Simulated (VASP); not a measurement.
# Li (a cell with a defect) in VASP: relaxation of the atoms with PBE

Aim: the relaxation of the atoms of Li (a cell with a defect) with PBE.

Program: VASP 6.6.1. These are calculated values, not measurements. Logs are shortened: lines on timing, memory, paths and dates and some standing lists are left out, and cuts for length are marked.

## Step 1: The cell of the first run

The cell holds a defect, 17 atoms: a = 6.980 Å, b = 6.980 Å, c = 6.980 Å, α = 90.00°, β = 90.00°, γ = 90.00°.

## Step 2: Relaxation of the atoms, PBE

INCAR reads:

```
SYSTEM = Li
  ALGO = Normal
  EDIFF = 1E-6
  EDIFFG = -0.08
  ENCUT = 520
  GGA = PE
  IBRION = 2
  ISIF = 2
  ISMEAR = -1
  LASPH = .True.
  LCHARG = .False.
  LREAL = Auto
  LWAVE = .False.
  NELM = 100
  NSW = 45
  PREC = Accurate
  SIGMA = 0.05
```

KPOINTS reads:

```
k-points
0
Gamma
  2 2 2
  0 0 0
```

POSCAR reads:

```
Li
1.0
    6.9800000000      0.0000000000      0.0000000000
    0.0000000000      6.9800000000      0.0000000000
    0.0000000000      0.0000000000      6.9800000000
Li
17
Direct
    0.0000000000      0.0000000000      0.0000000000
    0.5000000000      0.0000000000      0.0000000000
    0.0000000000      0.5000000000      0.0000000000
    0.0000000000      0.0000000000      0.5000000000
    0.2500000000      0.2500000000      0.2500000000
    0.5000000000      0.5000000000      0.0000000000
    0.5000000000      0.0000000000      0.5000000000
    0.7500000000      0.2500000000      0.2500000000
    0.0000000000      0.5000000000      0.5000000000
    0.2500000000      0.7500000000      0.2500000000
    0.2500000000      0.2500000000      0.7500000000
    0.5000000000      0.5000000000      0.5000000000
    0.7500000000      0.7500000000      0.2500000000
    0.7500000000      0.2500000000      0.7500000000
    0.2500000000      0.7500000000      0.7500000000
    0.7500000000      0.7500000000      0.7500000000
    0.3730905000     -0.0054946000      0.2484374000
```

Potentials or basis: VASP PAW PBE potentials, release 64 (Li_sv).

Started as:

```bash
$ cat potpaw_PBE.64/Li_sv/POTCAR > POTCAR
$ mpirun -np 1 vasp_std > vasp.out
```

OUTCAR:

```text
SYSTEM = Li
   EDIFF = 1E-6
   EDIFFG = -0.08
   ENCUT = 520
   GGA = PE
   IBRION = 2
   ISIF = 2
   ISMEAR = -1
   LASPH = .True.
   LREAL = Auto
   NELM = 100
   NSW = 45
   PREC = Accurate

 ion  position               nearest neighbor table
   1  0.000  0.000  0.000-
   2  0.500  0.000  0.000-  17 1.95
   3  0.000  0.500  0.000-
   4  0.000  0.000  0.500-
   5  0.250  0.250  0.250-  17 1.98
   6  0.500  0.500  0.000-
   7  0.500  0.000  0.500-  17 1.97
   8  0.750  0.250  0.250-
   9  0.000  0.500  0.500-
  10  0.250  0.750  0.250-  17 1.91
  11  0.250  0.250  0.750-
  12  0.500  0.500  0.500-
  13  0.750  0.750  0.250-
  14  0.750  0.250  0.750-
  15  0.250  0.750  0.750-
  16  0.750  0.750  0.750-
  17  0.373  0.995  0.248-  10 1.91   2 1.95   7 1.97   5 1.98

  LATTYP: Found a simple cubic cell.
 ALAT       =     6.9800000000

  Lattice vectors:

 A1 = (   6.9800000000,   0.0000000000,   0.0000000000)
 A2 = (   0.0000000000,   6.9800000000,   0.0000000000)
 A3 = (   0.0000000000,   0.0000000000,   6.9800000000)

Analysis of symmetry for initial positions (statically):
=====================================================================
 Subroutine PRICEL returns:
 Original cell was already a primitive cell.

 Routine SETGRP: Setting up the symmetry group for a
 simple cubic supercell.

 Subroutine GETGRP returns: Found  1 space group operations
 (whereof  1 operations were pure point group operations)
 out of a pool of 48 trial point group operations.

The static configuration has the point symmetry C_1 .

Analysis of symmetry for dynamics (positions and initial velocities):
=====================================================================
 Subroutine PRICEL returns:
 Original cell was already a primitive cell.

 Routine SETGRP: Setting up the symmetry group for a
 simple cubic supercell.

 Subroutine GETGRP returns: Found  1 space group operations
 (whereof  1 operations were pure point group operations)
 out of a pool of 48 trial point group operations.

The dynamic configuration has the point symmetry C_1 .

 Subroutine INISYM returns: Found  1 space group operations
 (whereof  1 operations are pure point group operations),
 and found     1 'primitive' translations

----------------------------------------------------------------------------------------

                                     Primitive cell

  volume of cell :     340.0684

  direct lattice vectors                    reciprocal lattice vectors
     6.980000000  0.000000000  0.000000000     0.143266476  0.000000000  0.000000000
     0.000000000  6.980000000  0.000000000     0.000000000  0.143266476  0.000000000
     0.000000000  0.000000000  6.980000000     0.000000000  0.000000000  0.143266476

  length of vectors
     6.980000000  6.980000000  6.980000000     0.143266476  0.143266476  0.143266476

  position of ions in fractional coordinates (direct lattice)
     0.000000000  0.000000000  0.000000000
     0.500000000  0.000000000  0.000000000
     0.000000000  0.500000000  0.000000000
     0.000000000  0.000000000  0.500000000
     0.250000000  0.250000000  0.250000000
     0.500000000  0.500000000  0.000000000
[... 9 lines left out ...]
     0.750000000  0.750000000  0.750000000
     0.373090500  0.994505400  0.248437400

  ion indices of the primitive-cell ions
   primitive index   ion index
                 1           1
                 2           2
                 3           3
                 4           4
                 5           5
                 6           6
[... 9 lines left out ...]
                16          16
                17          17

----------------------------------------------------------------------------------------

 KPOINTS: k-points

Automatic generation of k-mesh.
 Grid dimensions read from file:
 generate k-points for:    2    2    2

 Generating k-lattice:

  Cartesian coordinates                     Fractional coordinates (reciprocal lattice)
     0.071633238  0.000000000  0.000000000     0.500000000  0.000000000  0.000000000
     0.000000000  0.071633238  0.000000000     0.000000000  0.500000000  0.000000000
     0.000000000  0.000000000  0.071633238     0.000000000  0.000000000  0.500000000

  Length of vectors
     0.071633238  0.071633238  0.071633238

  Shift w.r.t. Gamma in fractional coordinates (k-lattice)
     0.000000000  0.000000000  0.000000000

 Subroutine IBZKPT returns following result:
 ===========================================

 Found      8 irreducible k-points:

 Following reciprocal coordinates:
            Coordinates               Weight
  0.000000  0.000000  0.000000      1.000000
  0.500000  0.000000  0.000000      1.000000
  0.000000  0.500000  0.000000      1.000000
  0.000000  0.000000  0.500000      1.000000
  0.500000  0.500000  0.000000      1.000000
  0.000000  0.500000  0.500000      1.000000
  0.500000  0.000000  0.500000      1.000000
  0.500000  0.500000  0.500000      1.000000
   k-points           NKPTS =      8   k-points in BZ     NKDIM =      8   number of bands    NBANDS=     34
   number of dos      NEDOS =    301   number of ions     NIONS =     17
   total plane-waves  NPLWV = 157464
   dimension x,y,z NGX =    54 NGY =   54 NGZ =   54
   dimension x,y,z NGXF=   108 NGYF=  108 NGZF=  108
   ions per type =              17
   NGX,Y,Z   is equivalent  to a cutoff of  12.86, 12.86, 12.86 a.u.
   NGXF,Y,Z  is equivalent  to a cutoff of  25.72, 25.72, 25.72 a.u.
 SYSTEM =  Li
   PREC   = accura    normal or accurate (medium, high low for compatibility)
   ISTART =      0    job   : 0-new  1-cont  2-samecut
   ICHARG =      2    charge: 1-file 2-atom 10-const
   ISPIN  =      1    spin polarized calculation?
   LNONCOLLINEAR =      F non collinear calculations
   LSORBIT =      F    spin-orbit coupling
   LASPH  =      T    aspherical Exc in radial PAW
   ENCUT  =  520.0 eV  38.22 Ry    6.18 a.u.  12.98 12.98 12.98*2*pi/ulx,y,z
   NELM   =    100;   NELMIN=  2; NELMDL= -5     # of ELM steps
   EDIFF  = 0.1E-05   stopping-criterion for ELM
   LREAL  =      T    real-space projection
   EDIFFG = -.8E-01   stopping-criterion for IOM
   NSW    =     45    number of steps for IOM
   IBRION =      2    ionic relax: 0-MD 1-quasi-New 2-CG
   NFREE  =      1    steps in history (QN), initial steepest desc. (CG)
   ISIF   =      2    stress and relaxation
   ISYM   =      2    0-nonsym 1-usesym 2-fastsym
   POTIM  = 0.5000    time-step for ionic-motion
   TEBEG  =    0.0;   TEEND  =   0.0 temperature during run
   PSTRESS=    0.0 pullay stress
   NELECT =      51.0000    total number of electrons
   NUPDOWN=      -1.0000    fix difference up-down
   EMIN   =  10.00;   EMAX   =-10.00  energy-range for DOS
   EFERMI =   0.00;   METHOD = LEGACY
   ISMEAR =    -1;   SIGMA  =   0.05  broadening in eV -4-tet -1-fermi 0-gaus
   EFERMI_NEDOS =   21; number of points for ismear=-14 and -15
   IALGO  =     38    algorithm
   IMIX   =      4    mixing-type and parameters
     AMIX     =   0.40;   BMIX     =  1.00
     AMIX_MAG =   1.60;   BMIX_MAG =  1.00
  volume/ion in A,a.u.               =      20.00       134.99
  Fermi-wavevector in a.u.,A,eV,Ry     =   0.869780  1.643646 10.293044  0.756517
  Thomas-Fermi vector in A             =   1.988651
   LORBIT       =      0    0 simple, 1 ext, 2 COOP (PROOUT), +10 PAW based schemes
   GGA     = PE    functional components
   LHFCALC =     F    Hartree Fock is set to
   AEXX    =    0.0000 exact exchange contribution
   IVDW    =     0    specifies the selected vdW correction
   LEPSILON=     F    determine dielectric tensor
   LRPA    =     F    only Hartree local field effects (RPA)
 conjugate gradient relaxation of ions
 non-spin polarized calculation
  energy-cutoff  :      520.00
  volume of cell :      340.07
 maximum number of plane-waves:      9124
 NGX is ok and might be reduce to    54

--------------------------------------- Ionic step        1  -------------------------------------------

 number of electron      50.9999921 magnetization

 Free energy of the ion-electron system (eV)
  ---------------------------------------------------
  ext. energy  EPLUGINS =         0.00000000
  ---------------------------------------------------
  free energy    TOTEN  =       -29.79576394 eV

  energy without entropy =      -29.66738507  energy(sigma->0) =      -29.73157451

------------------------ aborting loop because EDIFF is reached ----------------------------------------

  FORCE on cell =-STRESS in cart. coord.  units (eV):
  Direction    XX          YY          ZZ          XY          YZ          ZX
  --------------------------------------------------------------------------------------
  -------------------------------------------------------------------------------------
  Total        0.5980184      2.7835642      2.6138704      0.2190695     -0.0031710     -0.0635208
  in kB        2.8174674     13.1143135     12.3148283      1.0321107     -0.0149396     -0.2992680
  external PRESSURE =       9.4155364 kB  Pullay stress =       0.0000000 kB
[... 134 lines left out ...]
  FREE ENERGIE OF THE ION-ELECTRON SYSTEM (eV)
  ---------------------------------------------------
  free  energy   TOTEN  =       -31.1164953037 eV

  energy  without entropy=      -30.9903370202  energy(sigma->0) =      -31.05341616

[... ionic steps 4 to 10 ...]

--------------------------------------- Ionic step       11  -------------------------------------------

 number of electron      50.9999987 magnetization

------------------------ aborting loop because EDIFF is reached ----------------------------------------

  FORCE on cell =-STRESS in cart. coord.  units (eV):
  Direction    XX          YY          ZZ          XY          YZ          ZX
  --------------------------------------------------------------------------------------
  -------------------------------------------------------------------------------------
  Total        0.3984066      1.3588521      1.2755028      0.1199664     -0.0024890     -0.0366814
  in kB        1.8770285      6.4020122      6.0093256      0.5652023     -0.0117267     -0.1728187
  external PRESSURE =       4.7627888 kB  Pullay stress =       0.0000000 kB
[... 87 lines left out ...]
  energy  without entropy=      -31.2181268958  energy(sigma->0) =      -31.26953341

--------------------------------------- Ionic step       13  -------------------------------------------

 number of electron      50.9999958 magnetization

 Free energy of the ion-electron system (eV)
  ---------------------------------------------------
  ext. energy  EPLUGINS =         0.00000000
  ---------------------------------------------------
  free energy    TOTEN  =       -31.33234348 eV

  energy without entropy =      -31.23193105  energy(sigma->0) =      -31.28213727

 E-fermi :   0.4685     XC(G=0):  -7.0691

 val. band max:        0.4146178489   @ k =   0.5000   0.5000   0.0000
 cond. band min:       0.5384512394   @ k =   0.5000   0.0000   0.5000
 fundamental gap:      0.1238333904
 Fermi energy:         0.4684909271

 k-point     1 :       0.0000    0.0000    0.0000
  band No.  band energies     occupation
      1     -46.2089      2.00000
      2     -46.0299      2.00000
      3     -46.0215      2.00000
      4     -46.0183      2.00000
      5     -46.0158      2.00000
      6     -45.9417      2.00000
[... 329 lines left out ...]
  FREE ENERGIE OF THE ION-ELECTRON SYSTEM (eV)
  ---------------------------------------------------
  free  energy   TOTEN  =       -31.3323434753 eV

  energy  without entropy=      -31.2319310548  energy(sigma->0) =      -31.28213727

 reached required accuracy - stopping structural energy minimisation
```

Run time: 25 min. Hardware: 1 thread of AMD EPYC (Zen 3), shared host; peak memory 0.39 GiB.

Results:

| Item | Value |
| --- | --- |
| Free energy | -31.3323 eV |
| Energy gained by relaxing | 90.4 meV/atom |
| Ionic steps | 13 |
| Largest force after relaxing | 0.061 eV/Å |
| Band gap on the k mesh | zero (an odd number of electrons rules out a gap without spin polarisation) |

Forces in eV/Å, atoms in the order of the input:
```
Li  -0.031  0.000 -0.015
Li   0.017  0.001  0.036
Li  -0.006 -0.005  0.013
Li  -0.033  0.000  0.017
Li  -0.024 -0.024  0.001
Li  -0.013 -0.002  0.033
Li   0.023 -0.003 -0.024
Li   0.038  0.024  0.000
Li  -0.006 -0.006 -0.012
Li  -0.010  0.060 -0.001
Li   0.010 -0.026  0.000
Li  -0.013 -0.003 -0.032
Li   0.028 -0.014  0.000
Li   0.009 -0.016 -0.004
Li   0.009  0.031 -0.001
Li   0.009  0.014 -0.001
Li  -0.006 -0.030 -0.008
```

Step by step:
| step | energy change (eV) | largest force (eV/Å) | pressure (GPa) |
| --- | --- | --- | --- |
| 1 | 0.0000 | 1.8646 | 0.94 |
| 2 | -0.5148 | 1.4042 | 0.77 |
| 3 | -1.3207 | 0.3525 | 0.54 |
| 4 | -1.3695 | 0.3182 | 0.56 |
| 5 | -1.3698 | 0.3284 | 0.57 |
| 6 | -1.4067 | 0.2718 | 0.54 |
| 7 | -1.4793 | 0.1464 | 0.48 |
| 8 | -1.4031 | 0.4329 | 0.54 |
| 9 | -1.4909 | 0.1927 | 0.48 |
| 10 | -1.4912 | 0.1999 | 0.48 |
| 11 | -1.5074 | 0.1385 | 0.48 |
| 12 | -1.5252 | 0.1103 | 0.47 |
| 13 | -1.5366 | 0.0607 | 0.48 |

Final structure:
```yaml
crystal:
  lattice:
    - [6.98000, 0.00000, 0.00000]
    - [0.00000, 6.98000, 0.00000]
    - [0.00000, 0.00000, 6.98000]
  atoms:
    - { symbol: Li, position: [0.00234, 0.99976, 0.00144] }
    - { symbol: Li, position: [0.55500, 0.00195, 0.94529] }
    - { symbol: Li, position: [0.98071, 0.49932, 0.98204] }
    - { symbol: Li, position: [0.00246, 0.99974, 0.49842] }
    - { symbol: Li, position: [0.19797, 0.30199, 0.25051] }
    - { symbol: Li, position: [0.50006, 0.50032, 0.00033] }
    - { symbol: Li, position: [0.55348, 0.00190, 0.55317] }
    - { symbol: Li, position: [0.74646, 0.24773, 0.25001] }
    - { symbol: Li, position: [0.98054, 0.49926, 0.51819] }
    - { symbol: Li, position: [0.19395, 0.69263, 0.25070] }
    - { symbol: Li, position: [0.25073, 0.24893, 0.75020] }
    - { symbol: Li, position: [0.50008, 0.50027, 0.49982] }
    - { symbol: Li, position: [0.74687, 0.75179, 0.24997] }
    - { symbol: Li, position: [0.76869, 0.26797, 0.74960] }
    - { symbol: Li, position: [0.25121, 0.75101, 0.75021] }
    - { symbol: Li, position: [0.76796, 0.73292, 0.74964] }
    - { symbol: Li, position: [0.37459, 0.99701, 0.24889] }
```

Caveat: the k points lie up to 0.45 Å⁻¹ apart, too coarse for converged energies and pressures of a metal; the cutoff is under 1.25 times the usual one of these potentials, so pressure, stress and relaxed cells hold a basis-set (Pulay) error; the relaxation stopped at a loose force limit of 0.08 eV/Å, so its end isn't a converged minimum.

The gap in the log of VASP goes by the Fermi energy; the results here count the filled bands.